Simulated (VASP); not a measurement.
## Pt: single point with r2SCAN

Crystal: Pt.

```xyz
1
Lattice="0.0000 1.9485 1.9485 1.9485 0.0000 1.9485 1.9485 1.9485 0.0000" Properties=species:S:1:pos:R:3 pbc="T T T"
Pt    0.0000    0.0000    0.0000
```

| Property | Result |
| --- | --- |
| Program | VASP 6.6.1 |
| Task | single point |
| Functional | r2SCAN |
| Potentials or basis | VASP PAW PBE potentials, release 64 (Pt) |
| Cutoff | 550 eV |
| k mesh | 10 × 10 × 10 |
| Occupations | fermi-dirac, width 0.05 eV |
| Spin | no spin polarisation |

The pressure is 10.9 GPa. The band gap on the k mesh is zero (bands 5 and 6 overlap by 2.43 eV).

Levels at points of the mesh, in eV from the Fermi level:
| k point | band 1 | band 2 | band 3 | band 4 | band 5 | band 6 | band 7 | band 8 | band 9 | band 10 |
| --- | --- | --- | --- | --- | --- | --- | --- | --- | --- | --- |
| (0.00, 0.00, 0.00) | -10.74 | -4.05 | -4.05 | -4.05 | -1.81 | -1.81 | 15.41 | 20.70 | 20.70 | 20.70 |
| (0.50, 0.00, 0.00) | -7.80 | -4.15 | -4.15 | -0.40 | 0.02 | 0.02 | 6.31 | 15.06 | 20.09 | 20.09 |
| (0.50, 0.50, 0.00) | -7.54 | -7.09 | -0.06 | 0.53 | 0.53 | 1.90 | 9.56 | 12.08 | 12.08 | 21.52 |

It took 53 s on 1 thread of Intel Xeon 8259CL, on a shared host, peak memory 0.15 GiB.

Caveat: the cell stands under pressure; the PAW data sets were made with another functional, which shifts forces and pressure a little; spin-orbit coupling is left out, which moves the levels of the heavy elements.
